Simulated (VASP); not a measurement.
Runs of VASP 6.6.1 on CsCl. The structure is that of space group Pm-3m (No. 221), or close to it. The cells are those of the table. 

| task | level | potentials or basis | cell | cutoff (eV) | gap on the mesh (eV) | pressure (GPa) |
| --- | --- | --- | --- | --- | --- | --- |
| electric field gradients | LDA | VASP PAW LDA potentials, release 64 (Cs_sv, Cl) | a = 4.123 Å, 2 atoms | 400 | 4.85 | -2.0 |
| single point | LDA | VASP PAW LDA potentials, release 64 (Cs_sv, Cl) | a = 4.123 Å, 2 atoms | 500 | 4.85 | -2.1 |
| single point | r2SCAN | VASP PAW PBE potentials, release 64 (Cs_sv, Cl) | a = 4.177 Å, 2 atoms | 550 | (a) | (c) |
| electric field gradients | r2SCAN | VASP PAW PBE potentials, release 64 (Cs_sv, Cl) | a = 4.177 Å, 2 atoms | 440 | 5.86 | (b) |
| single point | r2SCAN | VASP PAW PBE potentials, release 64 (Cs_sv, Cl) | a = 4.123 Å, 2 atoms | 550 | 5.90 | 0.3 |

Alike in all rows: no spin polarisation; k mesh 6 × 6 × 6; smearing fermi-dirac 0.03 eV.

Fill in the values left out.

(a) 5.87; (b) -0.5; (c) -0.4.

Caveats: spin-orbit coupling is left out, which moves the levels of the heavy elements; the PAW data sets were made with another functional, which shifts forces and pressure a little (at least some runs).

A k mesh can miss the band edges, and the runs leave out spin-orbit coupling on Cs.

Time and hardware: 5 timed runs behind this (inputs of 2 atoms) took 12 to 64 s of wall time each (median 52 s), on one MPI rank of AMD EPYC 7R13 (Zen 3). Among them: LDA single point, 13 s; r2SCAN single point (2 runs), 52 to 54 s each. Launch command: `mpirun -np 1 vasp_std > vasp.out`. Each time covers all that its run computed. The hosts were shared with other jobs, which can slow a run.
